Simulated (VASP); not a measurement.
# ZrTiN (P4/nmm) in VASP: a series of runs

The runs below take ZrTiN through single point, with PBE.

Everything below comes from runs of VASP 6.6.1. Logs are shortened: lines on timing, memory, paths and dates and some standing lists are left out, and cuts for length are marked.

**1. The cell of the first run**

It takes space group P4/nmm (No. 129, tetragonal). The conventional cell has a = 3.252 Å, b = 3.252 Å, c = 8.053 Å, α = 90.00°, β = 90.00°, γ = 90.00°. Within 3.0 Å of Zr (site symmetry 4mm) lie 5 N at 2.27 to 2.30 Å. Ti (site symmetry 4mm) has 1 N at 2.06 Å within 2.7 Å. N (site symmetry 4mm) has 1 Ti at 2.06 Å and 5 Zr at 2.27 to 2.30 Å within 2.7 Å.

**2. Single point, PBE**

Input file INCAR:

```
  ALGO = Normal
  EDIFF = 1E-6
  ENCUT = 520
  GGA = PE
  ISIF = 2
  ISMEAR = 0
  LASPH = True
  LCHARG = True
  LELF = True
  LREAL = False
  LVHAR = True
  LWAVE = False
  NBANDS = 38
  NELM = 60
  PREC = Accurate
  SIGMA = 0.1
```

Input file KPOINTS:

```
k-points
0
Gamma
  12 12 6
```

Input file POSCAR:

```
ZrTiN
1.0
    3.2522565394      0.0000000000      0.0000000000
    0.0000000000      3.2522565394      0.0000000000
    0.0000000000      0.0000000000      8.0530013087
Zr Ti N
2 2 2
Direct
    0.0000000000      0.5000000000      0.6356319049
    0.5000000000      0.0000000000      0.3643680951
    0.0000000000      0.5000000000      0.0983077683
    0.5000000000      0.0000000000      0.9016922317
    0.0000000000      0.5000000000      0.3540268839
    0.5000000000      0.0000000000      0.6459731161
```

Potentials or basis: VASP PAW PBE potentials, release 64 (Zr_sv, Ti_sv, N).

Run with:

```bash
> cat potpaw_PBE.64/Zr_sv/POTCAR potpaw_PBE.64/Ti_sv/POTCAR potpaw_PBE.64/N/POTCAR > POTCAR
> mpirun -np 1 vasp_std > vasp.out
```

OUTCAR:

```text
EDIFF = 1E-6
   ENCUT = 520
   GGA = PE
   ISIF = 2
   ISMEAR = 0
   LASPH = True
   LREAL = False
   NELM = 60
   PREC = Accurate

 ion  position               nearest neighbor table
   1  0.000  0.500  0.636-   5 2.27   6 2.30   6 2.30   6 2.30   6 2.30   4 3.14   4 3.14   4 3.14
                             4 3.14   2 3.17   2 3.17   2 3.17   2 3.17
   2  0.500  0.000  0.364-   6 2.27   5 2.30   5 2.30   5 2.30   5 2.30   3 3.14   3 3.14   3 3.14
                             3 3.14   1 3.17   1 3.17   1 3.17   1 3.17
   3  0.000  0.500  0.098-   5 2.06   4 2.79   4 2.79   4 2.79   4 2.79   2 3.14   2 3.14   2 3.14
                             2 3.14
   4  0.500  0.000  0.902-   6 2.06   3 2.79   3 2.79   3 2.79   3 2.79   1 3.14   1 3.14   1 3.14
                             1 3.14
   5  0.000  0.500  0.354-   3 2.06   1 2.27   2 2.30   2 2.30   2 2.30   2 2.30
   6  0.500  0.000  0.646-   4 2.06   2 2.27   1 2.30   1 2.30   1 2.30   1 2.30

  LATTYP: Found a simple tetragonal cell.
 ALAT       =     3.2522565394
 C/A-ratio  =     2.4761273323

  Lattice vectors:

 A1 = (   3.2522565394,   0.0000000000,   0.0000000000)
 A2 = (   0.0000000000,   3.2522565394,   0.0000000000)
 A3 = (   0.0000000000,   0.0000000000,   8.0530013087)

Analysis of symmetry for initial positions (statically):
=====================================================================
 Subroutine PRICEL returns:
 Original cell was already a primitive cell.

 Routine SETGRP: Setting up the symmetry group for a
 simple tetragonal supercell.

 Subroutine GETGRP returns: Found 16 space group operations
 (whereof  8 operations were pure point group operations)
 out of a pool of 16 trial point group operations.

The static configuration has the point symmetry D_2d.
 The point group associated with its full space group is D_4h.

Analysis of symmetry for dynamics (positions and initial velocities):
=====================================================================
 Subroutine PRICEL returns:
 Original cell was already a primitive cell.

 Routine SETGRP: Setting up the symmetry group for a
 simple tetragonal supercell.

 Subroutine GETGRP returns: Found 16 space group operations
 (whereof  8 operations were pure point group operations)
 out of a pool of 16 trial point group operations.

The dynamic configuration has the point symmetry D_2d.
 The point group associated with its full space group is D_4h.

 Subroutine INISYM returns: Found 16 space group operations
 (whereof  8 operations are pure point group operations),
 and found     1 'primitive' translations

----------------------------------------------------------------------------------------

                                     Primitive cell

  volume of cell :      85.1780

  direct lattice vectors                    reciprocal lattice vectors
     3.252256539  0.000000000  0.000000000     0.307478819  0.000000000  0.000000000
     0.000000000  3.252256539  0.000000000     0.000000000  0.307478819  0.000000000
     0.000000000  0.000000000  8.053001309     0.000000000  0.000000000  0.124177305

  length of vectors
     3.252256539  3.252256539  8.053001309     0.307478819  0.307478819  0.124177305

  position of ions in fractional coordinates (direct lattice)
     0.000000000  0.500000000  0.635631905
     0.500000000  0.000000000  0.364368095
     0.000000000  0.500000000  0.098307768
     0.500000000  0.000000000  0.901692232
     0.000000000  0.500000000  0.354026884
     0.500000000  0.000000000  0.645973116

  ion indices of the primitive-cell ions
   primitive index   ion index
                 1           1
                 2           2
                 3           3
                 4           4
                 5           5
                 6           6

----------------------------------------------------------------------------------------

 KPOINTS: k-points

Automatic generation of k-mesh.
 Grid dimensions read from file:
 generate k-points for:   12   12    6

 Generating k-lattice:

  Cartesian coordinates                     Fractional coordinates (reciprocal lattice)
     0.025623235  0.000000000  0.000000000     0.083333333  0.000000000  0.000000000
     0.000000000  0.025623235  0.000000000     0.000000000  0.083333333  0.000000000
     0.000000000  0.000000000  0.020696218     0.000000000  0.000000000  0.166666667

  Length of vectors
     0.025623235  0.025623235  0.020696218

  Shift w.r.t. Gamma in fractional coordinates (k-lattice)
     0.000000000  0.000000000  0.000000000

 Subroutine IBZKPT returns following result:
 ===========================================

 Found    112 irreducible k-points:

 Following reciprocal coordinates:
            Coordinates               Weight
  0.000000  0.000000  0.000000      1.000000
  0.083333  0.000000  0.000000      4.000000
  0.166667  0.000000  0.000000      4.000000
  0.250000  0.000000  0.000000      4.000000
  0.333333  0.000000  0.000000      4.000000
  0.416667  0.000000  0.000000      4.000000
[... 16 lines left out ...]
  0.333333  0.333333  0.000000      4.000000
  0.416667  0.333333  0.000000      8.000000
 [... further k-points ...]
   k-points           NKPTS =    112   k-points in BZ     NKDIM =    112   number of bands    NBANDS=     38
   number of dos      NEDOS =    301   number of ions     NIONS =      6
   total plane-waves  NPLWV =  34560
   dimension x,y,z NGX =    24 NGY =   24 NGZ =   60
   dimension x,y,z NGXF=    48 NGYF=   48 NGZF=  120
   ions per type =               2   2   2
   NGX,Y,Z   is equivalent  to a cutoff of  12.27, 12.27, 12.39 a.u.
   NGXF,Y,Z  is equivalent  to a cutoff of  24.54, 24.54, 24.77 a.u.
 SYSTEM =  unknown system
   PREC   = accura    normal or accurate (medium, high low for compatibility)
   ISTART =      0    job   : 0-new  1-cont  2-samecut
   ICHARG =      2    charge: 1-file 2-atom 10-const
   ISPIN  =      1    spin polarized calculation?
   LNONCOLLINEAR =      F non collinear calculations
   LSORBIT =      F    spin-orbit coupling
   LASPH  =      T    aspherical Exc in radial PAW
   ENCUT  =  520.0 eV  38.22 Ry    6.18 a.u.   6.05  6.05 14.97*2*pi/ulx,y,z
   NELM   =     60;   NELMIN=  2; NELMDL= -5     # of ELM steps
   EDIFF  = 0.1E-05   stopping-criterion for ELM
   LREAL  =      F    real-space projection
   EDIFFG = 0.1E-04   stopping-criterion for IOM
   NSW    =      0    number of steps for IOM
   IBRION =     -1    ionic relax: 0-MD 1-quasi-New 2-CG
   NFREE  =      0    steps in history (QN), initial steepest desc. (CG)
   ISIF   =      2    stress and relaxation
   ISYM   =      2    0-nonsym 1-usesym 2-fastsym
   POTIM  = 0.5000    time-step for ionic-motion
   TEBEG  =    0.0;   TEEND  =   0.0 temperature during run
   PSTRESS=    0.0 pullay stress
   NELECT =      58.0000    total number of electrons
   NUPDOWN=      -1.0000    fix difference up-down
   EMIN   =  10.00;   EMAX   =-10.00  energy-range for DOS
   EFERMI =   0.00;   METHOD = LEGACY
   ISMEAR =     0;   SIGMA  =   0.10  broadening in eV -4-tet -1-fermi 0-gaus
   EFERMI_NEDOS =   21; number of points for ismear=-14 and -15
   IALGO  =     38    algorithm
   IMIX   =      4    mixing-type and parameters
     AMIX     =   0.40;   BMIX     =  1.00
     AMIX_MAG =   1.60;   BMIX_MAG =  1.00
  volume/ion in A,a.u.               =      14.20        95.80
  Fermi-wavevector in a.u.,A,eV,Ry     =   1.440263  2.721702 28.223335  2.074357
  Thomas-Fermi vector in A             =   2.559026
   LORBIT       =      0    0 simple, 1 ext, 2 COOP (PROOUT), +10 PAW based schemes
   GGA     = PE    functional components
   LHFCALC =     F    Hartree Fock is set to
   AEXX    =    0.0000 exact exchange contribution
   IVDW    =     0    specifies the selected vdW correction
   LEPSILON=     F    determine dielectric tensor
   LRPA    =     F    only Hartree local field effects (RPA)
 non-spin polarized calculation
 Gauss-broadening in eV      SIGMA  =   0.10
  energy-cutoff  :      520.00
  volume of cell :       85.18
 maximum number of plane-waves:      2320
   NGX = 13   NGY = 13   NGZ = 29

 number of electron      58.0000010 magnetization

 Free energy of the ion-electron system (eV)
  ---------------------------------------------------
  ext. energy  EPLUGINS =         0.00000000
  ---------------------------------------------------
  free energy    TOTEN  =       -56.74855645 eV

  energy without entropy =      -56.73365625  energy(sigma->0) =      -56.74110635

 E-fermi :   9.7747     XC(G=0): -11.9412

 val. band max:        9.7640108770   @ k =   0.2500   0.0000   0.1667
 cond. band min:       9.7834715080   @ k =   0.2500   0.0833   0.3333
 fundamental gap:      0.0194606310
 Fermi energy:         9.7747499928

 k-point     1 :       0.0000    0.0000    0.0000
  band No.  band energies     occupation
      1     -46.9742      2.00000
      2     -46.8496      2.00000
      3     -39.4198      2.00000
      4     -39.2994      2.00000
      5     -23.3546      2.00000
      6     -23.2079      2.00000
[... 30 lines left out ...]
     37      12.1160      0.00000
     38      12.1162      0.00000

 k-point     2 :       0.0833    0.0000    0.0000
  band No.  band energies     occupation
      1     -46.9714      2.00000
      2     -46.8511      2.00000
      3     -39.4147      2.00000
      4     -39.2984      2.00000
      5     -23.3554      2.00000
      6     -23.2320      2.00000
[... 30 lines left out ...]
     37      12.2179      0.00000
     38      12.5593      0.00000

 k-point     3 :       0.1667    0.0000    0.0000
  band No.  band energies     occupation
      1     -46.9634      2.00000
      2     -46.8554      2.00000
      3     -39.4004      2.00000
      4     -39.2959      2.00000
      5     -23.3584      2.00000
      6     -23.2775      2.00000
[... 30 lines left out ...]
     37      12.4939      0.00000
     38      12.7338      0.00000

 k-point     4 :       0.2500    0.0000    0.0000
  band No.  band energies     occupation
      1     -46.9510      2.00000
      2     -46.8628      2.00000
      3     -39.3794      2.00000
      4     -39.2938      2.00000
      5     -23.3654      2.00000
      6     -23.3237      2.00000
[... 30 lines left out ...]
     37      12.4269      0.00000
     38      12.7306      0.00000
[... 703 lines left out ...]
      4     -39.2914      2.00000
      5     -23.3699      2.00000
      6     -23.3699      2.00000
[... 30 lines left out ...]
     37      13.4480      0.00000
     38      13.4501      0.00000

 k-point    23 :       0.3333    0.3333    0.0000
  band No.  band energies     occupation
      1     -46.9123      2.00000
      2     -46.8811      2.00000
      3     -39.3068      2.00000
      4     -39.2763      2.00000
      5     -23.3671      2.00000
      6     -23.3315      2.00000
[... 30 lines left out ...]
     37      13.0021      0.00000
     38      13.1029      0.00000

 k-point    24 :       0.4167    0.3333    0.0000
  band No.  band energies     occupation
      1     -46.9029      2.00000
      2     -46.8867      2.00000
      3     -39.2913      2.00000
      4     -39.2754      2.00000
      5     -23.3690      2.00000
      6     -23.3524      2.00000
[... 30 lines left out ...]
     37      13.3171      0.00000
     38      13.6179      0.00000

 [... further k-points ...]
[... 5 lines left out ...]
  --------------------------------------------------------------------------------------
  -------------------------------------------------------------------------------------
  Total        0.0290864      0.0290864      0.0770441      0.0000000      0.0000000      0.0000000
  in kB        0.5471088      0.5471088      1.4491812      0.0000000      0.0000000      0.0000000
  external PRESSURE =       0.8477996 kB  Pullay stress =       0.0000000 kB

 VOLUME and BASIS-vectors are now :
 -----------------------------------------------------------------------------
  energy-cutoff  :      520.00
  volume of cell :       85.18
      direct lattice vectors                 reciprocal lattice vectors
     3.252256539  0.000000000  0.000000000     0.307478819  0.000000000  0.000000000
     0.000000000  3.252256539  0.000000000     0.000000000  0.307478819  0.000000000
     0.000000000  0.000000000  8.053001309     0.000000000  0.000000000  0.124177305

 POSITION                                       TOTAL-FORCE (eV/Angst)
 -----------------------------------------------------------------------------------
      0.00000      1.62613      5.11874        -0.000000      0.000000      0.015325
      1.62613      0.00000      2.93426        -0.000000      0.000000     -0.015325
      0.00000      1.62613      0.79167        -0.000000      0.000000     -0.024524
      1.62613      0.00000      7.26133         0.000000      0.000000      0.024524
      0.00000      1.62613      2.85098        -0.000000      0.000000      0.008435
      1.62613      0.00000      5.20202         0.000000      0.000000     -0.008435
 -----------------------------------------------------------------------------------
    total drift:                                0.000000      0.000000     -0.000000

  FREE ENERGIE OF THE ION-ELECTRON SYSTEM (eV)
  ---------------------------------------------------
  free  energy   TOTEN  =       -56.7485564512 eV

  energy  without entropy=      -56.7336562505  energy(sigma->0) =      -56.74110635
```

Wall time 1.9 min (1 thread of Intel Xeon 6975P-C (Granite Rapids), shared host); peak memory 0.41 GiB.

What came out:

* Free energy: -56.7486 eV
* Pressure: 0.1 GPa
* Largest force: 0.025 eV/Å
* Band gap on the k mesh: zero (band 29 reaches 10.21 eV, above the bottom of band 30 at 9.12 eV)

Forces in eV/Å, atoms in the order of the input:
```
Zr   0.000  0.000  0.015
Zr   0.000  0.000 -0.015
Ti   0.000  0.000 -0.025
Ti   0.000  0.000  0.025
N    0.000  0.000  0.008
N    0.000  0.000 -0.008
```

**3. Single point, PBE, collinear spin, ferromagnetic start**

This run uses another cell than the first one, of 12.58 Å³/atom, 0.886 times its volume.

Input file INCAR:

```
PREC = Accurate
ENCUT = 520
EDIFF = 1E-6
ISMEAR = 0
SIGMA = 0.1
LREAL = False
LASPH = True
NELM = 150
ALGO = Normal
ISIF = 2
LWAVE = False
LCHARG = True
ISPIN = 2
MAGMOM = 0 0 1 1 0 0
LORBIT = 11
LMAXMIX = 4
GGA = PE
LELF = True
LVHAR = True
NBANDS = 42
```

Input file KPOINTS:

```
Automatic mesh
0
Gamma
  6 6 4
```

Input file POSCAR:

```
ZrTiN
1.0
    3.2912059400      0.0000000000      0.0000000000
    0.0000000000      3.2912059400      0.0000000000
    0.0000000000      0.0000000000      6.9677689800
Zr Ti N
2 2 2
Direct
    0.0000000000      0.5000000000      0.6503000300
    0.5000000000      0.0000000000      0.3496999700
    0.0000000000      0.5000000000      0.0839000000
    0.5000000000      0.0000000000      0.9161000000
    0.0000000000      0.5000000000      0.3300000100
    0.5000000000      0.0000000000      0.6699999900
```

Potentials or basis: VASP PAW PBE potentials, release 64 (Zr_sv, Ti_sv, N).

Run with:

```bash
> cat potpaw_PBE.64/Zr_sv/POTCAR potpaw_PBE.64/Ti_sv/POTCAR potpaw_PBE.64/N/POTCAR > POTCAR
> mpirun -np 1 vasp_std > vasp.out
```

Run time: 1.9 min. Hardware: 1 thread of Intel Xeon 6975P-C (Granite Rapids), shared host; peak memory 0.29 GiB.

It converged, with:

```yaml
Free_energy: -54.3105 eV
Pressure: 33.2 GPa
Largest_force: 5.530 eV/Å
Band_gap_on_the_k_mesh: zero (filled and empty bands overlap)
Net_moment: 0.02 μB per cell
Valence_electrons_inside_the_program's_atomic_spheres: Zr 9.94; Ti 10.78; N 3.81
```

Forces in eV/Å, atoms in the order of the input:
```
Zr   0.000  0.000 -0.141
Zr   0.000  0.000  0.141
Ti   0.000  0.000 -4.744
Ti   0.000  0.000  4.744
N    0.000  0.000  5.530
N    0.000  0.000 -5.530
```

Stress tensor (GPa, compression positive):
```
14.14  0.00  0.00
 0.00 14.14  0.00
 0.00  0.00 71.45
```

Levels at points of the mesh, in eV from the Fermi level:
Spin up:
```csv
k point,band 27,band 28,band 29,band 30,band 31,band 32
"(0.00, 0.00, 0.00)",-2.07,-0.96,-0.95,0.65,0.65,0.73
"(0.50, 0.00, 0.00)",-0.10,-0.10,0.28,0.28,1.43,1.43
"(0.50, 0.50, 0.00)",-1.10,-1.10,0.62,0.62,1.59,1.59
"(0.00, 0.00, 0.50)",-2.35,-1.27,0.20,0.20,0.43,0.85
"(0.50, 0.00, 0.50)",-0.09,-0.09,0.16,0.16,2.77,2.77
"(0.50, 0.50, 0.50)",-0.43,-0.43,0.43,0.43,2.70,2.70
```
Spin down:
| k point | band 25 | band 26 | band 27 | band 28 | band 29 | band 30 | band 31 | band 32 | band 33 | band 34 |
| --- | --- | --- | --- | --- | --- | --- | --- | --- | --- | --- |
| (0.00, 0.00, 0.00) | -3.57 | -3.15 | -2.06 | -0.96 | -0.95 | 0.65 | 0.65 | 0.74 | 1.94 | 2.46 |
| (0.50, 0.00, 0.00) | -1.93 | -1.93 | -0.10 | -0.10 | 0.28 | 0.28 | 1.43 | 1.43 | 2.60 | 2.60 |
| (0.50, 0.50, 0.00) | -2.11 | -2.11 | -1.09 | -1.09 | 0.62 | 0.62 | 1.59 | 1.59 | 2.74 | 2.74 |
| (0.00, 0.00, 0.50) | -2.80 | -2.75 | -2.35 | -1.26 | 0.20 | 0.20 | 0.43 | 0.86 | 1.89 | 2.41 |
| (0.50, 0.00, 0.50) | -2.09 | -2.09 | -0.09 | -0.09 | 0.17 | 0.17 | 2.77 | 2.77 | 3.06 | 3.06 |
| (0.50, 0.50, 0.50) | -2.46 | -2.46 | -0.42 | -0.42 | 0.44 | 0.44 | 2.70 | 2.70 | 3.51 | 3.51 |

Caveat: forces of over 1 eV/Å act on the atoms, so gaps and moduli don't describe the material at rest.

[end of part 1 of 2]
